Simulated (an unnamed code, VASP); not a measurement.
Two plane-wave programs on AlN

```
CELL_PARAMETERS angstrom
0.53236 2.48001 2.48001
2.48001 0.53236 2.48001
2.48001 2.48001 0.53236
ATOMIC_POSITIONS crystal
Al 0.00000 0.00000 0.00000
N 0.75000 0.75000 0.75000
```

Alike in both runs: task single point; functional r2SCAN; k mesh 10 × 10 × 10; occupations gaussian, width 0.05 eV; no spin polarisation.

|  | VASP | unnamed code |
| --- | --- | --- |
| version | VASP 6.6.1 | unnamed code |
| potentials or method | VASP PAW PBE potentials, release 64 (Al, N_h) | scalar-relativistic, plane waves, PAW |
| plane-wave cutoff (eV) | 1460 | 500 |
| valence electrons in the cell | 8 | 8 |

The unnamed code gave:

| Quantity | Value |
| --- | --- |
| gap on the k mesh at the Fermi level (eV) | 0.09 |
| least direct gap on the mesh (eV) | 0.09 |
| pressure (GPa) | 27.2 |
| traceless stress, the component that is largest in VASP (GPa) | -42.86 |
| rms of the force components (eV/Å) | 0.141 |

Question: Estimate VASP's values.

Answer: gap on the k mesh at the Fermi level (eV): 0.08; least direct gap on the mesh (eV): 0.08; pressure (GPa): 27.1; traceless stress, the component that is largest in VASP (GPa): -43.17; rms of the force components (eV/Å): 0.123.

VASP's potentials were made for PBE, not for r2SCAN. Atom by atom the forces differ by 0.017 eV/Å (rms over components).

Time and hardware:

- unnamed code: 4.9 s of wall time on 1 thread of an Arm Neoverse V2, started by `dft run input.yaml --threads 1 --pin off --max-ram 2560MiB --backend cpu --events-out ev --progress --plain --runs-dir out`.

Each time is that of a single run on a shared host, so it is rough. A run may also have computed things that aren't shown. The unnamed code was a development build. These times show the scale of the cost.
